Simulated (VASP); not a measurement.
A run of VASP 6.6.1:

Contents of INCAR:

```
ALGO     = Normal         # electronic algorithm
DIPOL    = 0.5 0.5 0.359
EDIFF    = 1E-7           # SCF threshold, eV
ENCUT    = 520            # plane-wave cutoff, eV
GGA      = PE             # functional
IDIPOL   = 3            
ISIF     = 2              # what is computed and relaxed
ISMEAR   = 0              # smearing method
IVDW     = 12             # dispersion correction
LASPH    = T              # aspherical terms in the spheres
LCHARG   = F              # write CHGCAR
LDIPOL   = T            
LREAL    = F              # projectors in reciprocal space
LWAVE    = F              # write WAVECAR
NBANDS   = 16             # bands
NELM     = 100            # most SCF steps
PREC     = Accurate       # precision mode
SIGMA    = 0.1            # smearing width, eV
```

KPOINTS

```
k-points
0
Gamma
  15 15 1
```

Contents of POSCAR:

```
C
1.0
    2.4657189597      0.0000000000      0.0000000000
   -1.2328594799      2.1353752577      0.0000000000
    0.0000000000      0.0000000000     17.5000000000
C
4
Direct
    0.3333333333      0.6666666667      0.2571428571
    0.6666666667      0.3333333333      0.2571428571
    0.6666666667      1.3333333333      0.4605714286
    1.0000000000      1.0000000000      0.4605714286
```

Potentials or basis: VASP PAW PBE potentials, release 64 (C).

Launch:

```console
$ cat potpaw_PBE.64/C/POTCAR > POTCAR
$ mpirun -np 1 vasp_std > vasp.out
```

Hardware: 1 thread of Intel(R) Xeon(R) 6975P-C (Granite Rapids), with other jobs on the host.

Task: How long does it take, and how much memory?

Result: Run time: 28 s on 1 thread of Intel(R) Xeon(R) 6975P-C (Granite Rapids) (shared host), peak memory 0.2 GiB. Counts: scf iterations 21, k points 27.
